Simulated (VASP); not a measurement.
# Si8GeSb3S2: single point with PBE+D3(BJ)

System: Si8GeSb3S2.

```
CELL_PARAMETERS angstrom
6.49933 0.33857 0.67112
0.31045 6.48458 -0.07846
0.67181 -0.05466 7.20002
ATOMIC_POSITIONS crystal
Ge 0.45031 0.51640 0.76467
S 0.71579 0.64594 0.52979
S 0.29025 0.58082 0.30000
Sb 0.01525 0.29137 0.63604
Sb 0.07418 0.31452 0.01523
Sb 0.92205 0.98212 0.26010
Si 0.24054 0.73972 0.58188
Si 0.47312 0.71928 0.05446
Si 0.87640 0.80666 0.71422
Si 0.55708 0.20425 0.29735
Si 0.38638 0.05868 0.56349
Si 0.63512 0.12844 0.74873
Si 0.43043 0.08019 0.04319
Si 0.83781 0.69524 0.02930
```

```
Program             : VASP 6.6.1
Task                : single point
Functional          : PBE
Dispersion          : D3(BJ)
Potentials or basis : VASP PAW PBE potentials, release 64 (Ge_d, S, Sb, Si)
Cutoff              : 520 eV
k mesh              : 5 × 5 × 5
Occupations         : gaussian, width 0.1 eV
Spin                : no spin polarisation
```

| Property | Result |
| --- | --- |
| Pressure | 0.1 GPa |
| Largest force | 0.253 eV/Å |
| Band gap on the k mesh | zero (an odd number of electrons rules out a gap without spin polarisation) |
| Dispersion energy per atom | -0.363 eV |

Forces in eV/Å, atoms in the order of the input:
```
Ge  -0.041 -0.049  0.051
S    0.089 -0.176 -0.077
S   -0.170  0.002  0.051
Sb  -0.028  0.065  0.031
Sb  -0.141 -0.045  0.066
Sb   0.152  0.044 -0.157
Si  -0.033  0.099  0.045
Si   0.011  0.033 -0.046
Si   0.160 -0.078  0.038
Si  -0.098  0.128 -0.195
Si  -0.002 -0.111  0.083
Si  -0.091  0.133  0.159
Si   0.098  0.005 -0.011
Si   0.095 -0.052 -0.039
```

Stress tensor (GPa, compression positive):
```
 0.04  0.30 -0.01
 0.30 -0.23  0.13
-0.01  0.13  0.53
```

Levels at points of the mesh, in eV from the Fermi level:
```tsv
k point	band 33	band 34	band 35	band 36	band 37	band 38	band 39	band 40
(0.00, 0.00, 0.00)	-1.34	-1.04	-0.81	-0.47	0.09	0.47	0.91	1.28
```

Run time: 18 min on 1 thread of AMD EPYC (Zen 3) (shared host), peak memory 0.88 GiB.

Caveat: spin-orbit coupling is left out, which moves the levels of the heavy elements; an odd number of electrons without spin polarisation forces a metal; a magnetic or distorted state may lie lower.
